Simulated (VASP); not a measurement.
# Al3Pd2: single point with LDA

The system is Al3Pd2.

```
Al Pd
1.0
     4.21215    0.00000    0.00000
    -2.10608    3.64783    0.00000
     0.00000    0.00000    5.17238
Al Pd
3 2
Direct
  0.00000 0.00000 0.00000
  0.33333 0.66667 0.64493
  0.66667 0.33333 0.35507
  0.33333 0.66667 0.15687
  0.66667 0.33333 0.84313
```

```
Program             : VASP 6.6.1
Task                : single point
Functional          : LDA
Potentials or basis : VASP PAW LDA potentials, release 64 (Al, Pd)
Cutoff              : 500 eV
k mesh              : 6 × 6 × 5
Occupations         : fermi-dirac, width 0.15 eV
Spin                : no spin polarisation
```

```
Pressure               : -4.1 GPa
Largest force          : 0.059 eV/Å
Band gap on the k mesh : zero (an odd number of electrons rules out a gap without spin polarisation)
```

Forces on the atoms (eV/Å):
```
Al   0.000  0.000  0.000
Al   0.000  0.000  0.059
Al   0.000  0.000 -0.059
Pd   0.000  0.000 -0.042
Pd   0.000  0.000  0.042
```

Stress tensor (GPa, compression positive):
```
-3.85  0.00  0.00
 0.00 -3.85  0.00
 0.00  0.00 -4.66
```

Levels at points of the mesh, in eV from the Fermi level:
```tsv
k point	band 12	band 13	band 14	band 15	band 16	band 17	band 18	band 19
(0.00, 0.00, 0.00)	-2.13	-2.07	1.38	1.38	3.18	3.54	3.54	4.12
(0.50, 0.00, 0.00)	-2.86	-1.95	-1.95	-1.35	1.33	1.98	2.72	4.30
```

Wall time 26 s on 1 thread of Intel Xeon 8481C, with other jobs on the host, peak memory 0.18 GiB.

Caveat: the cell stands under tension.
